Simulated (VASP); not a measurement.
# TiO2 (P4_2/mnm) in VASP: notebook, part 2 of 2

VASP 6.6.1.

**3. Single point, r2SCAN**

This run uses another cell than the first one, of 10.19 Å³/atom.

POSCAR reads:

```
TiO2
1.0
    4.5585493862      0.0000000000      0.0000000000
    0.0000000000      4.5585493862      0.0000000000
    0.0000000000      0.0000000000      2.9421024609
Ti O
2 4
Direct
    0.5000000000      0.5000000000      0.0000000000
    0.0000000000      0.0000000000      0.5000000000
    0.6960592986      0.6960592986      0.5000000000
    0.8039407014      0.1960592986      0.0000000000
    0.1960592986      0.8039407014      0.0000000000
    0.3039407014      0.3039407014      0.5000000000
```

INCAR.step1 reads:

```
SYSTEM = TiO2
ALGO = Normal ; EDIFF = 1E-4
ENCUT = 520 ; GGA = PE
ISMEAR = 0 ; LASPH = .True.
LCHARG = .False. ; LREAL = .False.
LWAVE = .True. ; NBANDS = 33
NELM = 100 ; PREC = Accurate
SIGMA = 0.02
```

INCAR.step2 reads:

```
SYSTEM = TiO2
ALGO = Normal ; EDIFF = 1E-7
ENCUT = 520 ; ISIF = 2
ISMEAR = 0 ; ISTART = 1
LASPH = .True. ; LCHARG = .False.
LMIXTAU = .True. ; LREAL = .False.
LWAVE = .False. ; METAGGA = R2SCAN
NBANDS = 33 ; NELM = 100
PREC = Accurate ; SIGMA = 0.02
```

KPOINTS reads:

```
k-points
0
Gamma
  6 6 10
  0 0 0
```

Potentials or basis: VASP PAW PBE potentials, release 64 (Ti_sv, O).

Run with:

```
$ cat potpaw_PBE.64/Ti_sv/POTCAR potpaw_PBE.64/O/POTCAR > POTCAR
$ cp INCAR.step1 INCAR
$ mpirun -np 1 vasp_std > vasp.out
$ cp INCAR.step2 INCAR
$ mpirun -np 1 vasp_std > vasp.out
```

OUTCAR:

```text
SYSTEM = TiO2
   EDIFF = 1E-7
   ENCUT = 520
   ISIF = 2
   ISMEAR = 0
   ISTART = 1
   LASPH = .True.
   LREAL = .False.
   METAGGA = R2SCAN
   NELM = 100
   PREC = Accurate

 ion  position               nearest neighbor table
   1  0.500  0.500  0.000-   3 1.94   6 1.94   3 1.94   6 1.94   5 1.96   4 1.96
   2  0.000  0.000  0.500-   4 1.94   5 1.94   4 1.94   5 1.94   3 1.96   6 1.96
   3  0.696  0.696  0.500-   1 1.94   1 1.94   2 1.96
   4  0.804  0.196  0.000-   2 1.94   2 1.94   1 1.96
   5  0.196  0.804  0.000-   2 1.94   2 1.94   1 1.96
   6  0.304  0.304  0.500-   1 1.94   1 1.94   2 1.96

  LATTYP: Found a simple tetragonal cell.
 ALAT       =     4.5585493862
 C/A-ratio  =     0.6454032219

  Lattice vectors:

 A1 = (   4.5585493862,   0.0000000000,   0.0000000000)
 A2 = (   0.0000000000,   4.5585493862,   0.0000000000)
 A3 = (   0.0000000000,   0.0000000000,   2.9421024609)

Analysis of symmetry for initial positions (statically):
=====================================================================
 Subroutine PRICEL returns:
 Original cell was already a primitive cell.

[... 176 lines left out ...]
  free energy    TOTEN  =       -69.76360052 eV

  energy without entropy =      -69.76360052  energy(sigma->0) =      -69.76360052

 E-fermi :   4.8635     XC(G=0): -12.2788

 val. band max:        4.7853226477   @ k =   0.0000   0.0000   0.0000
 cond. band min:       7.0377099828   @ k =   0.0000   0.0000   0.0000
 fundamental gap:      2.2523873351
 Fermi energy:         4.8635048204

 k-point     1 :       0.0000    0.0000    0.0000
  band No.  band energies     occupation
      1     -54.3087      2.00000
      2     -54.2886      2.00000
      3     -29.5984      2.00000
      4     -29.5984      2.00000
      5     -29.4045      2.00000
      6     -29.4045      2.00000
[... 853 lines left out ...]
     32      10.5795      0.00000
     33      11.8402      0.00000

 [... further k-points ...]
[... 5 lines left out ...]
  --------------------------------------------------------------------------------------
  -------------------------------------------------------------------------------------
  Total        2.3338078      2.3338078      2.5882417      0.0000000      0.0000000      0.0000000
  in kB       61.1595881     61.1595881     67.8272622      0.0000000      0.0000000      0.0000000
  external PRESSURE =      63.3821461 kB  Pullay stress =       0.0000000 kB

 VOLUME and BASIS-vectors are now :
 -----------------------------------------------------------------------------
  energy-cutoff  :      520.00
  volume of cell :       61.14
      direct lattice vectors                 reciprocal lattice vectors
     4.558549386  0.000000000  0.000000000     0.219368030  0.000000000  0.000000000
     0.000000000  4.558549386  0.000000000     0.000000000  0.219368030  0.000000000
     0.000000000  0.000000000  2.942102461     0.000000000  0.000000000  0.339892989

 POSITION                                       TOTAL-FORCE (eV/Angst)
 -----------------------------------------------------------------------------------
      2.27927      2.27927      0.00000         0.000000     -0.000000      0.000000
      0.00000      0.00000      1.47105         0.000000     -0.000000      0.000000
      3.17302      3.17302      1.47105         0.022884      0.022884      0.000000
      3.66480      0.89375      0.00000        -0.022884      0.022884      0.000000
      0.89375      3.66480      0.00000         0.022884     -0.022884     -0.000000
      1.38553      1.38553      1.47105        -0.022884     -0.022884     -0.000000
 -----------------------------------------------------------------------------------
    total drift:                                0.000000      0.000000     -0.000000

  FREE ENERGIE OF THE ION-ELECTRON SYSTEM (eV)
  ---------------------------------------------------
  free  energy   TOTEN  =       -69.7636005193 eV

  energy  without entropy=      -69.7636005193  energy(sigma->0) =      -69.76360052
```

OUTCAR.step1:

```text
SYSTEM = TiO2
   EDIFF = 1E-4
   ENCUT = 520
   GGA = PE
   ISMEAR = 0
   LASPH = .True.
   LREAL = .False.
   NELM = 100
[... 1102 lines left out ...]
      3.66480      0.89375      0.00000        -0.053438      0.053438      0.000000
      0.89375      3.66480      0.00000         0.053438     -0.053438     -0.000000
      1.38553      1.38553      1.47105        -0.053438     -0.053438     -0.000000
 -----------------------------------------------------------------------------------
    total drift:                                0.000000      0.000000     -0.000000

  FREE ENERGIE OF THE ION-ELECTRON SYSTEM (eV)
  ---------------------------------------------------
  free  energy   TOTEN  =       -53.5780805639 eV

  energy  without entropy=      -53.5780805639  energy(sigma->0) =      -53.57808056
```

OSZICAR.step1:

```text
N       E                     dE             d eps       ncg     rms          rms(c)
DAV:   1     0.671441872417E+03    0.67144E+03   -0.24514E+04  3960   0.175E+03
DAV:   2     0.300525319754E+02   -0.64139E+03   -0.59032E+03  4285   0.524E+02
DAV:   3    -0.650554519973E+02   -0.95108E+02   -0.93557E+02  5427   0.193E+02
DAV:   4    -0.706636875040E+02   -0.56082E+01   -0.55966E+01  5730   0.439E+01
DAV:   5    -0.708952054330E+02   -0.23152E+00   -0.23150E+00  5245   0.704E+00    0.322E+01
DAV:   6    -0.537783762594E+02    0.17117E+02   -0.73405E+01  5181   0.894E+01    0.107E+01
DAV:   7    -0.538051636455E+02   -0.26787E-01   -0.12760E+01  4973   0.320E+01    0.946E+00
DAV:   8    -0.536887354674E+02    0.11643E+00   -0.42894E-01  4909   0.522E+00    0.741E+00
DAV:   9    -0.536969853018E+02   -0.82498E-02   -0.10999E+00  5124   0.125E+01    0.310E+00
DAV:  10    -0.535868939656E+02    0.11009E+00   -0.51631E-01  4941   0.728E+00    0.888E-01
DAV:  11    -0.535793428692E+02    0.75511E-02   -0.26692E-02  4764   0.126E+00    0.485E-01
DAV:  12    -0.535785277642E+02    0.81511E-03   -0.68254E-03  4459   0.860E-01    0.168E-01
DAV:  13    -0.535780826271E+02    0.44514E-03   -0.11015E-03  4955   0.319E-01    0.427E-02
DAV:  14    -0.535780805639E+02    0.20632E-05   -0.49331E-05  2462   0.725E-02
   1 F= -.53578081E+02 E0= -.53578081E+02  d E =-.345544E-50
```

Run time: 18 min. Hardware: 1 thread of AMD EPYC, shared host; peak memory 0.21 GiB.

Results:

| Property | Result |
| --- | --- |
| Free energy | -69.7636 eV |
| Pressure | 6.3 GPa |
| Largest force | 0.032 eV/Å |
| Band gap on the k mesh | 2.25 eV |

Forces on the atoms (eV/Å):
```
Ti   0.000  0.000  0.000
Ti   0.000  0.000  0.000
O    0.023  0.023  0.000
O   -0.023  0.023  0.000
O    0.023 -0.023  0.000
O   -0.023 -0.023  0.000
```

Stress tensor (GPa, compression positive):
```
6.12 0.00 0.00
0.00 6.12 0.00
0.00 0.00 6.78
```

Caveat: the cell stands under pressure; the PAW data sets were made with another functional, which shifts forces and pressure a little. A k mesh can miss the band edges.

**4. Single point, r2SCAN**

This run uses another cell than the first one, of 10.19 Å³/atom.

POSCAR is that of step 3.

INCAR.step1 reads:

```
ALGO     = Normal         # electronic algorithm
EDIFF    = 1E-4           # SCF threshold, eV
ENCUT    = 520            # plane-wave cutoff, eV
GGA      = PE             # functional
ISMEAR   = 0              # smearing method
LASPH    = T              # aspherical terms in the spheres
LCHARG   = F              # write CHGCAR
LREAL    = F              # projectors in reciprocal space
LWAVE    = T              # write WAVECAR
NBANDS   = 33             # bands
NELM     = 80             # most SCF steps
PREC     = Accurate       # precision mode
SIGMA    = 0.02           # smearing width, eV
```

INCAR.step2 reads:

```
ALGO     = Normal         # electronic algorithm
EDIFF    = 1E-6           # SCF threshold, eV
ENCUT    = 520            # plane-wave cutoff, eV
ISIF     = 2              # what is computed and relaxed
ISMEAR   = 0              # smearing method
ISTART   = 1            
LASPH    = T              # aspherical terms in the spheres
LCHARG   = F              # write CHGCAR
LMIXTAU  = T            
LREAL    = F              # projectors in reciprocal space
LWAVE    = F              # write WAVECAR
METAGGA  = R2SCAN         # meta-GGA
NBANDS   = 33             # bands
NELM     = 80             # most SCF steps
PREC     = Accurate       # precision mode
SIGMA    = 0.02           # smearing width, eV
```

KPOINTS reads:

```
k-points
0
Gamma
  6 6 10
```

Potentials or basis: VASP PAW PBE potentials, release 64 (Ti_sv, O).

Run with:

```
$ cat potpaw_PBE.64/Ti_sv/POTCAR potpaw_PBE.64/O/POTCAR > POTCAR
$ cp INCAR.step1 INCAR
$ mpirun -np 1 vasp_std > vasp.out
$ cp INCAR.step2 INCAR
$ mpirun -np 1 vasp_std > vasp.out
```

OUTCAR:

```text
EDIFF = 1E-6
   ENCUT = 520
   ISIF = 2
   ISMEAR = 0
   ISTART = 1
   LASPH = T
   LREAL = F
   METAGGA = R2SCAN
   NELM = 80
   PREC = Accurate

 ion  position               nearest neighbor table
   1  0.500  0.500  0.000-   3 1.94   6 1.94   3 1.94   6 1.94   5 1.96   4 1.96
   2  0.000  0.000  0.500-   4 1.94   5 1.94   4 1.94   5 1.94   3 1.96   6 1.96
   3  0.696  0.696  0.500-   1 1.94   1 1.94   2 1.96
   4  0.804  0.196  0.000-   2 1.94   2 1.94   1 1.96
   5  0.196  0.804  0.000-   2 1.94   2 1.94   1 1.96
   6  0.304  0.304  0.500-   1 1.94   1 1.94   2 1.96

  LATTYP: Found a simple tetragonal cell.
 ALAT       =     4.5585493862
 C/A-ratio  =     0.6454032219

  Lattice vectors:

 A1 = (   4.5585493862,   0.0000000000,   0.0000000000)
 A2 = (   0.0000000000,   4.5585493862,   0.0000000000)
 A3 = (   0.0000000000,   0.0000000000,   2.9421024609)

Analysis of symmetry for initial positions (statically):
=====================================================================
 Subroutine PRICEL returns:
 Original cell was already a primitive cell.

 Routine SETGRP: Setting up the symmetry group for a
 simple tetragonal supercell.

 Subroutine GETGRP returns: Found 16 space group operations
 (whereof  8 operations were pure point group operations)
 out of a pool of 16 trial point group operations.

The static configuration has the point symmetry D_2h.
 The point group associated with its full space group is D_4h.

Analysis of symmetry for dynamics (positions and initial velocities):
=====================================================================
 Subroutine PRICEL returns:
 Original cell was already a primitive cell.

 Routine SETGRP: Setting up the symmetry group for a
 simple tetragonal supercell.

 Subroutine GETGRP returns: Found 16 space group operations
 (whereof  8 operations were pure point group operations)
 out of a pool of 16 trial point group operations.

The dynamic configuration has the point symmetry D_2h.
 The point group associated with its full space group is D_4h.

 Subroutine INISYM returns: Found 16 space group operations
 (whereof  8 operations are pure point group operations),
 and found     1 'primitive' translations

----------------------------------------------------------------------------------------

                                     Primitive cell

  volume of cell :      61.1380

  direct lattice vectors                    reciprocal lattice vectors
     4.558549386  0.000000000  0.000000000     0.219368030  0.000000000  0.000000000
     0.000000000  4.558549386  0.000000000     0.000000000  0.219368030  0.000000000
     0.000000000  0.000000000  2.942102461     0.000000000  0.000000000  0.339892989

  length of vectors
     4.558549386  4.558549386  2.942102461     0.219368030  0.219368030  0.339892989

  position of ions in fractional coordinates (direct lattice)
     0.500000000  0.500000000  0.000000000
     0.000000000  0.000000000  0.500000000
     0.696059299  0.696059299  0.500000000
     0.803940701  0.196059299  0.000000000
     0.196059299  0.803940701  0.000000000
     0.303940701  0.303940701  0.500000000

  ion indices of the primitive-cell ions
   primitive index   ion index
                 1           1
                 2           2
[... 35 lines left out ...]
  0.333333  0.000000  0.000000      4.000000
  0.500000  0.000000  0.000000      2.000000
  0.166667  0.166667  0.000000      4.000000
  0.333333  0.166667  0.000000      8.000000
[... 16 lines left out ...]
  0.333333  0.000000  0.200000      8.000000
  0.500000  0.000000  0.200000      4.000000
 [... further k-points ...]
   k-points           NKPTS =     60   k-points in BZ     NKDIM =     60   number of bands    NBANDS=     33
   number of dos      NEDOS =    301   number of ions     NIONS =      6
   total plane-waves  NPLWV =  31104
   dimension x,y,z NGX =    36 NGY =   36 NGZ =   24
   dimension x,y,z NGXF=    72 NGYF=   72 NGZF=   48
   ions per type =               2   4
   NGX,Y,Z   is equivalent  to a cutoff of  13.13, 13.13, 13.56 a.u.
   NGXF,Y,Z  is equivalent  to a cutoff of  26.26, 26.26, 27.12 a.u.
 SYSTEM =  unknown system
   PREC   = accura    normal or accurate (medium, high low for compatibility)
   ISTART =      1    job   : 0-new  1-cont  2-samecut
   ICHARG =      0    charge: 1-file 2-atom 10-const
   ISPIN  =      1    spin polarized calculation?
   LNONCOLLINEAR =      F non collinear calculations
   LSORBIT =      F    spin-orbit coupling
   LASPH  =      T    aspherical Exc in radial PAW
   ENCUT  =  520.0 eV  38.22 Ry    6.18 a.u.   8.48  8.48  5.47*2*pi/ulx,y,z
   NELM   =     80;   NELMIN=  2; NELMDL=  0     # of ELM steps
   EDIFF  = 0.1E-05   stopping-criterion for ELM
   LREAL  =      F    real-space projection
   EDIFFG = 0.1E-04   stopping-criterion for IOM
   NSW    =      0    number of steps for IOM
   IBRION =     -1    ionic relax: 0-MD 1-quasi-New 2-CG
   NFREE  =      0    steps in history (QN), initial steepest desc. (CG)
   ISIF   =      2    stress and relaxation
   ISYM   =      2    0-nonsym 1-usesym 2-fastsym
   POTIM  = 0.5000    time-step for ionic-motion
   TEBEG  =    0.0;   TEEND  =   0.0 temperature during run
   PSTRESS=    0.0 pullay stress
   NELECT =      48.0000    total number of electrons
   NUPDOWN=      -1.0000    fix difference up-down
   EMIN   =  10.00;   EMAX   =-10.00  energy-range for DOS
   EFERMI =   0.00;   METHOD = LEGACY
   ISMEAR =     0;   SIGMA  =   0.02  broadening in eV -4-tet -1-fermi 0-gaus
   EFERMI_NEDOS =   21; number of points for ismear=-14 and -15
   IALGO  =     38    algorithm
   IMIX   =      4    mixing-type and parameters
     AMIX     =   0.40;   BMIX     =  1.00
     AMIX_MAG =   1.60;   BMIX_MAG =  1.00
  volume/ion in A,a.u.               =      10.19        68.76
  Fermi-wavevector in a.u.,A,eV,Ry     =   1.510259  2.853976 31.033302  2.280883
  Thomas-Fermi vector in A             =   2.620473
   LORBIT       =      0    0 simple, 1 ext, 2 COOP (PROOUT), +10 PAW based schemes
   METAGGA = R2SCAN    functional components
   LHFCALC =     F    Hartree Fock is set to
   AEXX    =    0.0000 exact exchange contribution
   IVDW    =     0    specifies the selected vdW correction
   LEPSILON=     F    determine dielectric tensor
   LRPA    =     F    only Hartree local field effects (RPA)
 non-spin polarized calculation
 Gauss-broadening in eV      SIGMA  =   0.02
  energy-cutoff  :      520.00
  volume of cell :       61.14
 maximum number of plane-waves:      1664
 NGX is ok and might be reduce to    36

 number of electron      48.0000007 magnetization

 Free energy of the ion-electron system (eV)
  ---------------------------------------------------
  ext. energy  EPLUGINS =         0.00000000
  ---------------------------------------------------
  free energy    TOTEN  =       -69.76360052 eV

  energy without entropy =      -69.76360052  energy(sigma->0) =      -69.76360052

 E-fermi :   4.8632     XC(G=0): -12.2787

 val. band max:        4.7851498719   @ k =   0.0000   0.0000   0.0000
 cond. band min:       7.0374922976   @ k =   0.0000   0.0000   0.0000
 fundamental gap:      2.2523424257
 Fermi energy:         4.8631690135

 k-point     1 :       0.0000    0.0000    0.0000
  band No.  band energies     occupation
      1     -54.3092      2.00000
      2     -54.2890      2.00000
      3     -29.5987      2.00000
      4     -29.5987      2.00000
      5     -29.4048      2.00000
      6     -29.4048      2.00000
[... 853 lines left out ...]
     32      10.5792      0.00000
     33      11.8399      0.00000

 [... further k-points ...]

------------------------ aborting loop because EDIFF is reached ----------------------------------------

  FORCE on cell =-STRESS in cart. coord.  units (eV):
  Direction    XX          YY          ZZ          XY          YZ          ZX
  --------------------------------------------------------------------------------------
  -------------------------------------------------------------------------------------
  Total        2.3385895      2.3385895      2.5927770      0.0000000      0.0000000      0.0000000
  in kB       61.2848962     61.2848962     67.9461155      0.0000000      0.0000000      0.0000000
  external PRESSURE =      63.5053026 kB  Pullay stress =       0.0000000 kB

 VOLUME and BASIS-vectors are now :
 -----------------------------------------------------------------------------
  energy-cutoff  :      520.00
  volume of cell :       61.14
      direct lattice vectors                 reciprocal lattice vectors
     4.558549386  0.000000000  0.000000000     0.219368030  0.000000000  0.000000000
     0.000000000  4.558549386  0.000000000     0.000000000  0.219368030  0.000000000
     0.000000000  0.000000000  2.942102461     0.000000000  0.000000000  0.339892989

 POSITION                                       TOTAL-FORCE (eV/Angst)
 -----------------------------------------------------------------------------------
      2.27927      2.27927      0.00000         0.000000     -0.000000      0.000000
      0.00000      0.00000      1.47105         0.000000     -0.000000      0.000000
      3.17302      3.17302      1.47105         0.022937      0.022937     -0.000000
      3.66480      0.89375      0.00000        -0.022937      0.022937      0.000000
      0.89375      3.66480      0.00000         0.022937     -0.022937      0.000000
      1.38553      1.38553      1.47105        -0.022937     -0.022937      0.000000
 -----------------------------------------------------------------------------------
    total drift:                                0.000000      0.000000     -0.000000

  FREE ENERGIE OF THE ION-ELECTRON SYSTEM (eV)
  ---------------------------------------------------
  free  energy   TOTEN  =       -69.7636005158 eV

  energy  without entropy=      -69.7636005158  energy(sigma->0) =      -69.76360052
```

Wall time 19 min (1 thread of AMD EPYC, shared host); peak memory 0.21 GiB.

What came out:

| Property | Result |
| --- | --- |
| Free energy | -69.7636 eV |
| Pressure | 6.4 GPa |
| Largest force | 0.032 eV/Å |
| Band gap on the k mesh | 2.25 eV |

Forces in eV/Å, atoms in the order of the input:
```
Ti   0.000  0.000  0.000
Ti   0.000  0.000  0.000
O    0.023  0.023  0.000
O   -0.023  0.023  0.000
O    0.023 -0.023  0.000
O   -0.023 -0.023  0.000
```

Caveat: the cell stands under pressure; the PAW data sets were made with another functional, which shifts forces and pressure a little. A k mesh can miss the band edges.
